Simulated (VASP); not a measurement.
# Ga2Sb2CO in VASP: a series of runs

The runs below take Ga2Sb2CO through single point, with PBE+D3(BJ).

Program: VASP 6.6.1. These are calculated values, not measurements. Logs are shortened: lines on timing, memory, paths and dates and some standing lists are left out, and cuts for length are marked.

## Step 1: The cell of the first run

The cell holds a slab with vacuum, 6 atoms: a = 4.334 Å, b = 4.334 Å, c = 23.320 Å, α = 90.00°, β = 90.00°, γ = 120.00°.

## Step 2: Single point, PBE+D3(BJ)

The input, INCAR:

```
SYSTEM = Ga2Sb2CO
PREC = Accurate
ENCUT = 520
EDIFF = 1E-6
ISMEAR = 0
SIGMA = 0.1
LREAL = .FALSE.
LASPH = .TRUE.
NELM = 60
ALGO = Normal
ISIF = 2
LWAVE = .FALSE.
LCHARG = .FALSE.
LDIPOL = .TRUE.
IDIPOL = 3
DIPOL = 0.5 0.5 0.361
GGA = PE
IVDW = 12
NBANDS = 32
```

The input, KPOINTS:

```
regular mesh
0
G
  6 6 1
  0 0 0
```

The input, POSCAR:

```
Ga2Sb2CO
1.0
    4.3343814621      0.0000000000      0.0000000000
   -2.1671907311      3.7536844559      0.0000000000
    0.0000000000      0.0000000000     23.3197422777
Sb Ga O C
2 2 1 1
Direct
    0.0000000000      0.0000000000      0.1715284823
    0.3333333333      0.6666666667      0.3301590654
    0.3333333333      0.6666666667      0.2094685204
    0.6666666667      0.3333333333      0.3632005095
    0.6666666667      1.0000000000      0.5218643557
    0.6666666667      1.0000000000      0.5711787943
```

Potentials or basis: VASP PAW PBE potentials, release 64 (Sb, Ga_d, O, C).

Started as:

```bash
$ cat potpaw_PBE.64/Sb/POTCAR potpaw_PBE.64/Ga_d/POTCAR potpaw_PBE.64/O/POTCAR potpaw_PBE.64/C/POTCAR > POTCAR
$ mpirun -np 1 vasp_std > vasp.out
```

OUTCAR:

```text
SYSTEM = Ga2Sb2CO
   PREC = Accurate
   ENCUT = 520
   EDIFF = 1E-6
   ISMEAR = 0
   LREAL = .FALSE.
   LASPH = .TRUE.
   NELM = 60
   ISIF = 2
   GGA = PE
   IVDW = 12
 IVDW          = 12

 ion  position               nearest neighbor table
   1  0.000  0.000  0.172-   3 2.65   3 2.65   3 2.65
   2  0.333  0.667  0.330-   4 2.62   4 2.62   4 2.62   3 2.81
   3  0.333  0.667  0.209-   1 2.65   1 2.65   1 2.65   2 2.81
   4  0.667  0.333  0.363-   2 2.62   2 2.62   2 2.62
   5  0.667  0.000  0.522-   6 1.15
   6  0.667  0.000  0.571-   5 1.15

  LATTYP: Found a hexagonal cell.
 ALAT       =     4.3343814621
 C/A-ratio  =     5.3801776520

  Lattice vectors:

 A1 = (   4.3343814621,   0.0000000000,   0.0000000000)
 A2 = (  -2.1671907311,   3.7536844559,   0.0000000000)
 A3 = (   0.0000000000,   0.0000000000,  23.3197422777)

Analysis of symmetry for initial positions (statically):
=====================================================================
 Subroutine PRICEL returns:
 Original cell was already a primitive cell.

 Routine SETGRP: Setting up the symmetry group for a
 hexagonal supercell.

 Subroutine GETGRP returns: Found  1 space group operations
 (whereof  1 operations were pure point group operations)
 out of a pool of 24 trial point group operations.

The static configuration has the point symmetry C_1 .

Analysis of symmetry for dynamics (positions and initial velocities):
=====================================================================
 Subroutine PRICEL returns:
 Original cell was already a primitive cell.

 Routine SETGRP: Setting up the symmetry group for a
 hexagonal supercell.

 Subroutine GETGRP returns: Found  1 space group operations
 (whereof  1 operations were pure point group operations)
 out of a pool of 24 trial point group operations.

The dynamic configuration has the point symmetry C_1 .

 Subroutine INISYM returns: Found  1 space group operations
 (whereof  1 operations are pure point group operations),
 and found     1 'primitive' translations

----------------------------------------------------------------------------------------

                                     Primitive cell

  volume of cell :     379.4099

  direct lattice vectors                    reciprocal lattice vectors
     4.334381462  0.000000000  0.000000000     0.230713427  0.133202459  0.000000000
    -2.167190731  3.753684456  0.000000000     0.000000000  0.266404918  0.000000000
     0.000000000  0.000000000 23.319742278     0.000000000  0.000000000  0.042882121

  length of vectors
     4.334381462  4.334381462 23.319742278     0.266404918  0.266404918  0.042882121

  position of ions in fractional coordinates (direct lattice)
     0.000000000  0.000000000  0.171528482
     0.333333333  0.666666667  0.330159065
     0.333333333  0.666666667  0.209468520
     0.666666667  0.333333333  0.363200509
     0.666666667  0.000000000  0.521864356
     0.666666667  0.000000000  0.571178794

  ion indices of the primitive-cell ions
   primitive index   ion index
                 1           1
                 2           2
                 3           3
                 4           4
                 5           5
                 6           6

----------------------------------------------------------------------------------------

 KPOINTS: regular mesh

Automatic generation of k-mesh.
 Grid dimensions read from file:
 generate k-points for:    6    6    1

 Generating k-lattice:

  Cartesian coordinates                     Fractional coordinates (reciprocal lattice)
     0.038452238  0.022200410  0.000000000     0.166666667  0.000000000  0.000000000
     0.000000000  0.044400820  0.000000000     0.000000000  0.166666667  0.000000000
     0.000000000  0.000000000  0.042882121     0.000000000  0.000000000  1.000000000

  Length of vectors
     0.044400820  0.044400820  0.042882121

  Shift w.r.t. Gamma in fractional coordinates (k-lattice)
     0.000000000  0.000000000  0.000000000

 Subroutine IBZKPT returns following result:
 ===========================================

 Found     20 irreducible k-points:

 Following reciprocal coordinates:
            Coordinates               Weight
  0.000000  0.000000  0.000000      1.000000
  0.166667  0.000000  0.000000      2.000000
  0.000000  0.166667  0.000000      2.000000
 -0.166667  0.166667  0.000000      2.000000
  0.333333  0.000000  0.000000      2.000000
  0.000000  0.333333  0.000000      2.000000
[... 12 lines left out ...]
  0.500000 -0.166667  0.000000      2.000000
  0.333333  0.333333  0.000000      2.000000
   k-points           NKPTS =     20   k-points in BZ     NKDIM =     20   number of bands    NBANDS=     32
   number of dos      NEDOS =    301   number of ions     NIONS =      6
   total plane-waves  NPLWV = 184320
   dimension x,y,z NGX =    32 NGY =   32 NGZ =  180
   dimension x,y,z NGXF=    64 NGYF=   64 NGZF=  360
   ions per type =               2   2   1   1
   NGX,Y,Z   is equivalent  to a cutoff of  12.27, 12.27, 12.83 a.u.
   NGXF,Y,Z  is equivalent  to a cutoff of  24.55, 24.55, 25.66 a.u.
 SYSTEM =  Ga2Sb2CO
   PREC   = accura    normal or accurate (medium, high low for compatibility)
   ISTART =      0    job   : 0-new  1-cont  2-samecut
   ICHARG =      2    charge: 1-file 2-atom 10-const
   ISPIN  =      1    spin polarized calculation?
   LNONCOLLINEAR =      F non collinear calculations
   LSORBIT =      F    spin-orbit coupling
   LASPH  =      T    aspherical Exc in radial PAW
   ENCUT  =  520.0 eV  38.22 Ry    6.18 a.u.   8.06  8.06 43.36*2*pi/ulx,y,z
   NELM   =     60;   NELMIN=  2; NELMDL= -5     # of ELM steps
   EDIFF  = 0.1E-05   stopping-criterion for ELM
   LREAL  =      F    real-space projection
   EDIFFG = 0.1E-04   stopping-criterion for IOM
   NSW    =      0    number of steps for IOM
   IBRION =     -1    ionic relax: 0-MD 1-quasi-New 2-CG
   NFREE  =      0    steps in history (QN), initial steepest desc. (CG)
   ISIF   =      2    stress and relaxation
   ISYM   =      2    0-nonsym 1-usesym 2-fastsym
   POTIM  = 0.5000    time-step for ionic-motion
   TEBEG  =    0.0;   TEEND  =   0.0 temperature during run
   PSTRESS=    0.0 pullay stress
   NELECT =      46.0000    total number of electrons
   NUPDOWN=      -1.0000    fix difference up-down
   EMIN   =  10.00;   EMAX   =-10.00  energy-range for DOS
   EFERMI =   0.00;   METHOD = LEGACY
   ISMEAR =     0;   SIGMA  =   0.10  broadening in eV -4-tet -1-fermi 0-gaus
   EFERMI_NEDOS =   21; number of points for ismear=-14 and -15
   IALGO  =     38    algorithm
   IMIX   =      4    mixing-type and parameters
     AMIX     =   0.40;   BMIX     =  1.00
     AMIX_MAG =   1.60;   BMIX_MAG =  1.00
  volume/ion in A,a.u.               =      63.23       426.73
  Fermi-wavevector in a.u.,A,eV,Ry     =   0.810260  1.531170  8.932521  0.656522
  Thomas-Fermi vector in A             =   1.919403
   LORBIT       =      0    0 simple, 1 ext, 2 COOP (PROOUT), +10 PAW based schemes
   GGA     = PE    functional components
   LHFCALC =     F    Hartree Fock is set to
   AEXX    =    0.0000 exact exchange contribution
   IVDW    =    12    specifies the selected vdW correction
   LEPSILON=     F    determine dielectric tensor
   LRPA    =     F    only Hartree local field effects (RPA)
 non-spin polarized calculation
 Gauss-broadening in eV      SIGMA  =   0.10
  energy-cutoff  :      520.00
  volume of cell :      379.41
 maximum number of plane-waves:     10242
   NGX = 17   NGY = 17   NGZ = 87

 dipolmoment           0.000000      0.000000      0.000059 electrons x Angstroem

 number of electron      46.0000010 magnetization

 dipolmoment           0.000000      0.000000     -0.099400 electrons x Angstroem

 Free energy of the ion-electron system (eV)
  ---------------------------------------------------
  ext. energy  EPLUGINS =         0.00000000
  ---------------------------------------------------
  free energy    TOTEN  =       -28.26676854 eV

  energy without entropy =      -28.26035496  energy(sigma->0) =      -28.26356175

 E-fermi :  -0.9128     XC(G=0):  -4.2282

 val. band max:       -0.9333483658   @ k =   0.0000   0.0000   0.0000
 cond. band min:      -0.8871113674   @ k =   0.3333   0.3333   0.0000
 fundamental gap:      0.0462369984
 Fermi energy:        -0.9128330639

 k-point     1 :       0.0000    0.0000    0.0000
  band No.  band energies     occupation
      1     -26.8193      2.00000
      2     -16.4761      2.00000
      3     -16.4298      2.00000
      4     -16.4295      2.00000
      5     -16.3687      2.00000
      6     -16.3684      2.00000
[... 24 lines left out ...]
     31       2.4406      0.00000
     32       2.6927      0.00000

 k-point     2 :       0.1667    0.0000    0.0000
  band No.  band energies     occupation
      1     -26.8176      2.00000
      2     -16.4724      2.00000
      3     -16.4340      2.00000
      4     -16.4297      2.00000
      5     -16.3708      2.00000
      6     -16.3644      2.00000
[... 24 lines left out ...]
     31       2.9149      0.00000
     32       2.9527      0.00000
[... 593 lines left out ...]
     31       3.7700      0.00000
     32       4.1315      0.00000

 k-point    20 :       0.3333    0.3333    0.0000
  band No.  band energies     occupation
      1     -26.8115      2.00000
      2     -16.4562      2.00000
      3     -16.4494      2.00000
      4     -16.4328      2.00000
      5     -16.3765      2.00000
      6     -16.3528      2.00000
[... 24 lines left out ...]
     31       4.4099      0.00000
     32       4.6095      0.00000

------------------------ aborting loop because EDIFF is reached ----------------------------------------

 vacuum level on the upper side and lower side of the slab       (xc-potential included)        -0.547         0.535

 Edisp (eV)   -0.97251

 E8    (eV) :    -0.4547

  FORCE on cell =-STRESS in cart. coord.  units (eV):
  Direction    XX          YY          ZZ          XY          YZ          ZX
  --------------------------------------------------------------------------------------
  -------------------------------------------------------------------------------------
  Total      -0.04717    -0.04591    -1.19893    -0.00143     0.00555     0.01127
  in kB      -0.19918    -0.19386    -5.06286    -0.00603     0.02342     0.04760
  external pressure =       -1.82 kB  Pullay stress =        0.00 kB

 VOLUME and BASIS-vectors are now :
 -----------------------------------------------------------------------------
  energy-cutoff  :      520.00
  volume of cell :      379.41
      direct lattice vectors                 reciprocal lattice vectors
     4.334381462  0.000000000  0.000000000     0.230713427  0.133202459  0.000000000
    -2.167190731  3.753684456  0.000000000     0.000000000  0.266404918  0.000000000
     0.000000000  0.000000000 23.319742278     0.000000000  0.000000000  0.042882121

 POSITION                                       TOTAL-FORCE (eV/Angst)
 -----------------------------------------------------------------------------------
      0.00000      0.00000      4.00000        -0.000627     -0.001626      0.171015
     -0.00000      2.50246      7.69922        -0.001191      0.001687     -0.015157
     -0.00000      2.50246      4.88475         0.000043      0.000308     -0.148396
      2.16719      1.25123      8.46974        -0.001350     -0.000504      0.017976
      2.88959      0.00000     12.16974         0.005064     -0.000182      0.688387
      2.88959      0.00000     13.31974        -0.001938      0.000316     -0.713825
 -----------------------------------------------------------------------------------
    total drift:                                0.000519     -0.000049      0.001531

  FREE ENERGIE OF THE ION-ELECTRON SYSTEM (eV)
  ---------------------------------------------------
  free  energy   TOTEN  =       -29.2392814717 eV

  energy  without entropy=      -29.2328678894  energy(sigma->0) =      -29.23607468

 vacuum level on the upper side and lower side of the slab         2.844         3.952
```

Run time: 3.2 min. Hardware: 1 thread of Intel Xeon 6975P-C (Granite Rapids), shared host; peak memory 0.62 GiB.

Results:

| Quantity | Value |
| --- | --- |
| Free energy | -29.2393 eV |
| Largest force | 0.714 eV/Å |
| Band gap on the k mesh | 0.05 eV (least direct gap 0.14 eV) |
| Dispersion energy per atom | -0.162 eV |

Forces on the atoms (eV/Å):
```
Sb  -0.001 -0.002  0.171
Sb  -0.001  0.002 -0.015
Ga   0.000  0.000 -0.148
Ga  -0.001 -0.001  0.018
O    0.005  0.000  0.688
C   -0.002  0.000 -0.714
```

Levels at points of the mesh, in eV from the valence-band top:
| k point | band 19 | band 20 | band 21 | band 22 | band 23 | band 24 | band 25 | band 26 | band 27 | band 28 |
| --- | --- | --- | --- | --- | --- | --- | --- | --- | --- | --- |
| (0.00, 0.00, 0.00) | -2.11 | -1.13 | -1.13 | 0.00 | 0.00 | 0.14 | 0.88 | 1.44 | 1.44 | 1.71 |
| (0.50, 0.00, 0.00) | -5.71 | -2.53 | -2.47 | -1.30 | -1.19 | 0.41 | 0.66 | 1.17 | 1.30 | 1.66 |
| (0.00, 0.50, 0.00) | -5.71 | -2.53 | -2.47 | -1.30 | -1.20 | 0.40 | 0.68 | 1.17 | 1.30 | 1.66 |
| (0.50, 0.50, 0.00) | -5.71 | -2.53 | -2.47 | -1.30 | -1.19 | 0.38 | 0.68 | 1.17 | 1.30 | 1.66 |

Caveat: spin-orbit coupling is left out, which moves the levels of the heavy elements.

## Step 3: Single point, PBE+D3(BJ)

The input, INCAR:

```
SYSTEM = Ga2Sb2CO
  PREC = Accurate
  ENCUT = 520
  EDIFF = 1E-6
  ISMEAR = 0
  SIGMA = 0.1
  LREAL = .False.
  LASPH = .True.
  NELM = 60
  ALGO = Normal
  ISIF = 2
  LWAVE = .False.
  LCHARG = .False.
  LDIPOL = .True.
  IDIPOL = 3
  DIPOL = 0.5 0.5 0.361
  GGA = PE
  IVDW = 12
  NBANDS = 32
```

The input, KPOINTS:

```
regular mesh
0
Gamma
  6 6 1
  0 0 0
```

POSCAR, as its differences from that of step 2:

```diff
@@ -12,3 +12,3 @@
     0.6666666667      0.3333333333      0.3632005095
-    0.6666666667      1.0000000000      0.5218643557
-    0.6666666667      1.0000000000      0.5711787943
+    0.6666666667      1.2222222222      0.5218643557
+    0.6666666667      1.2222222222      0.5711787943
```

Potentials or basis: VASP PAW PBE potentials, release 64 (Sb, Ga_d, O, C).

Started as:

```bash
$ cat potpaw_PBE.64/Sb/POTCAR potpaw_PBE.64/Ga_d/POTCAR potpaw_PBE.64/O/POTCAR potpaw_PBE.64/C/POTCAR > POTCAR
$ mpirun -np 1 vasp_std > vasp.out
```

OUTCAR:

```text
SYSTEM = Ga2Sb2CO
   PREC = Accurate
   ENCUT = 520
   EDIFF = 1E-6
   ISMEAR = 0
   LREAL = .False.
   LASPH = .True.
   NELM = 60
   ISIF = 2
   GGA = PE
   IVDW = 12
 IVDW          = 12

 ion  position               nearest neighbor table
   1  0.000  0.000  0.172-   3 2.65   3 2.65   3 2.65
   2  0.333  0.667  0.330-   4 2.62   4 2.62   4 2.62   3 2.81
   3  0.333  0.667  0.209-   1 2.65   1 2.65   1 2.65   2 2.81
   4  0.667  0.333  0.363-   2 2.62   2 2.62   2 2.62
   5  0.667  0.222  0.522-   6 1.15
   6  0.667  0.222  0.571-   5 1.15

  LATTYP: Found a hexagonal cell.
 ALAT       =     4.3343814621
[... 908 lines left out ...]
  Total      -0.01816    -0.01798    -1.16686    -0.00062    -0.00006     0.00250
  in kB      -0.07670    -0.07593    -4.92743    -0.00263    -0.00024     0.01058
  external pressure =       -1.69 kB  Pullay stress =        0.00 kB

 VOLUME and BASIS-vectors are now :
 -----------------------------------------------------------------------------
  energy-cutoff  :      520.00
  volume of cell :      379.41
      direct lattice vectors                 reciprocal lattice vectors
     4.334381462  0.000000000  0.000000000     0.230713427  0.133202459  0.000000000
    -2.167190731  3.753684456  0.000000000     0.000000000  0.266404918  0.000000000
     0.000000000  0.000000000 23.319742278     0.000000000  0.000000000  0.042882121

 POSITION                                       TOTAL-FORCE (eV/Angst)
 -----------------------------------------------------------------------------------
      0.00000      0.00000      4.00000         0.000191     -0.000819      0.176156
     -0.00000      2.50246      7.69922        -0.000760      0.001244     -0.006235
     -0.00000      2.50246      4.88475        -0.000035      0.000121     -0.156890
      2.16719      1.25123      8.46974        -0.000537      0.000446      0.002317
      2.40799      0.83415     12.16974         0.002102     -0.002102      0.703824
      2.40799      0.83415     13.31974        -0.000961      0.001110     -0.719173
 -----------------------------------------------------------------------------------
    total drift:                                0.000144     -0.000148      0.001421

  FREE ENERGIE OF THE ION-ELECTRON SYSTEM (eV)
  ---------------------------------------------------
  free  energy   TOTEN  =       -29.2376725534 eV

  energy  without entropy=      -29.2312238764  energy(sigma->0) =      -29.23444821

 vacuum level on the upper side and lower side of the slab         2.786         3.995
```

stdout:

```text
POSCAR found type information on POSCAR SbGaO C
 POSCAR found :  4 types and       6 ions
 scaLAPACK will be used
 LDA part: xc-table for (Slater+PW92), standard interpolation
 POSCAR, INCAR and KPOINTS ok, starting setup
 FFT: planning ... GRIDC
 FFT: planning ... GRID_SOFT
 FFT: planning ... GRID
 WAVECAR not read
 entering main loop
```

Run time: 3.3 min. Hardware: 1 thread of Intel Xeon 6975P-C (Granite Rapids), shared host; peak memory 0.62 GiB.

Results:

| Property | Result |
| --- | --- |
| Free energy | -29.2377 eV |
| Largest force | 0.719 eV/Å |
| Band gap on the k mesh | 0.06 eV (least direct gap 0.12 eV) |
| Dispersion energy per atom | -0.162 eV |

Forces on the atoms (eV/Å):
```
Sb   0.000 -0.001  0.176
Sb  -0.001  0.001 -0.006
Ga   0.000  0.000 -0.157
Ga  -0.001  0.000  0.002
O    0.002 -0.002  0.704
C   -0.001  0.001 -0.719
```

Levels at points of the mesh, in eV from the valence-band top:
```
           k point  band 21  band 22  band 23  band 24  band 25  band 26
(0.00, 0.00, 0.00)    -1.14     0.00     0.00     0.12     0.88     1.34
(0.50, 0.00, 0.00)    -2.48    -1.30    -1.20     0.41     0.56     1.15
(0.00, 0.50, 0.00)    -2.48    -1.30    -1.20     0.41     0.56     1.15
(0.50, 0.50, 0.00)    -2.48    -1.30    -1.20     0.40     0.57     1.15
```

Caveat: spin-orbit coupling is left out, which moves the levels of the heavy elements.
